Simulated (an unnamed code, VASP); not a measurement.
This is a calculation of Br for the unnamed code.

Contents of input.yaml:

```yaml
crystal:
  lattice:
    - [-1.423491705, 1.423491705, 3.57751737]
    - [1.423491705, -1.423491705, 3.57751737]
    - [1.423491705, 1.423491705, -3.57751737]
  atoms:
    - { symbol: Br, position: [0.0, 0.0, 0.0] }
hamiltonian:
  xc: blyp
  pseudopotentials: { kind: paw }
kpoints:
  mp_grid: { grid: [13, 13, 13] }
scf:
  occupations: { method: fermi_dirac, width: 0.05 }
output:
  forces: true
  stress: true
  eigenvalues: true
relax:
  f_tol: 0.01
  max_steps: 40
  cell: { stress_tol: 0.05 }
```

Potentials or basis: unnamed-code PAW.

Command:

```console
$ dft run input.yaml --threads 2 --pin off --max-ram 5632MiB --backend cpu --events-out ev --progress --plain --runs-dir out
```

Task: Set up the same calculation for VASP 6.6.1. Potentials there: VASP PAW PBE potentials, release 64 (Br).

Result: As run (the cutoff follows the program's own potentials):

Contents of INCAR:

```
SYSTEM = Br
PREC = Accurate
ENCUT = 600
EDIFF = 1E-6
ISMEAR = -1
SIGMA = 0.05
LREAL = .False.
LASPH = .True.
NELM = 60
ALGO = Normal
ISIF = 3
LWAVE = .False.
LCHARG = .False.
GGA = B5
ALDAX = 1.0
AGGAX = 1.0
AGGAC = 1.0
ALDAC = 0.0
IBRION = 2
NSW = 60
EDIFFG = -0.01
```

The input KPOINTS:

```
regular mesh
0
Gamma
  13 13 13
  0 0 0
```

File POSCAR:

```
Br
1.0
   -1.4234917050      1.4234917050      3.5775173700
    1.4234917050     -1.4234917050      3.5775173700
    1.4234917050      1.4234917050     -3.5775173700
Br
1
Direct
    0.0000000000      0.0000000000      0.0000000000
```

Potentials or basis: VASP PAW PBE potentials, release 64 (Br).

Launch:

```bash
$ cat potpaw_PBE.64/Br/POTCAR > POTCAR
$ mpirun -np 1 vasp_std > vasp.out
```

Both were run:

|  | VASP | unnamed code | unnamed code less VASP |
| --- | --- | --- | --- |
| gap on the k mesh at the Fermi level, each at its own relaxed structure (eV) | none | none | - |
| relaxed volume (Å³/atom) | 48.79 | 53.70 | +4.913 |
| relaxed length of the cell vector where the two differ most in proportion (Å) | 5.991 | 6.532 | +0.5404 |

VASP's potentials were made for PBE, not for BLYP. A gap of «none» marks a metal or a gap that the smearing closes. One of these differences is far larger than is usual between the two programs; its cause wasn't traced.

Noted on VASP's run: the volume moved by over 15 %. Noted on the unnamed code's run: the volume moved by over 15 %; the plane-wave basis is chosen anew once the cell has moved, so the energies of steps on either side of that aren't comparable.

Cost of the runs:

- unnamed code: 57 s of wall time on 2 threads of an Arm Neoverse V1, started by `dft run input.yaml --threads 2 --pin off --max-ram 5632MiB --backend cpu --events-out ev --progress --plain --runs-dir out`.

Each run was timed once on a shared host, so it is rough. The unnamed code's time covers its whole relaxation, of 24 steps. The unnamed code was a development build.
